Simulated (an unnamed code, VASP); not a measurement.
# One calculation of InSe2, two programs

```
In Se
1.0
     3.92708   -0.05184    0.04150
    -0.05184    3.86016    0.01386
     0.10256    0.03425    9.69354
In Se
2 4
Direct
  0.02074 0.50400 0.70641
  0.50419 0.02990 0.28292
  0.99386 0.52093 0.37688
  0.48230 0.05481 0.62935
  0.97849 0.96352 0.00431
  0.49894 0.46468 0.98522
```

Change from the starting cell: kmesh displaced: [4, 4, 2] Gamma-centred.

Alike in both runs: task single point; functional PBE; k mesh 4 × 4 × 2; occupations gaussian, width 0.1 eV; no spin polarisation.

|  | VASP | unnamed code |
| --- | --- | --- |
| version | VASP 6.6.1 | unnamed code |
| potentials or method | VASP PAW PBE potentials, release 64 (In_d, Se), cutoff 520 eV | scalar-relativistic, plane waves, PAW |
| valence electrons in the cell | 50 | 90 |

```csv
,VASP,unnamed code,unnamed code less VASP
gap on the k mesh at the Fermi level (eV),none,none,-
pressure (GPa),0.5,0.4,-0.03
"traceless stress, the component that is largest in VASP (GPa)",0.90,0.90,-0.007
rms of the force components (eV/Å),0.295,0.293,-0.0014
```

Atom by atom the forces differ by 0.002 eV/Å (rms over components). A gap of «none» marks a metal or a gap that the smearing closes. VASP's potentials hold 50 valence electrons a cell and the unnamed code's 90, so a difference there can come from the potentials and not from the codes.

The k mesh is coarse, so the values compare programs but aren't converged.

Cost of the runs:

- unnamed code: 13 s of wall time on 1 thread of an Arm Neoverse V1, started by `dft run input.yaml --threads 1 --pin off --max-ram 2560MiB --backend cpu --events-out ev --progress --plain --runs-dir out`.

Each run was timed once on a host shared with other jobs, which can slow it. A time includes anything else that the run computed. The unnamed code was a development build. These times show the scale of the cost.
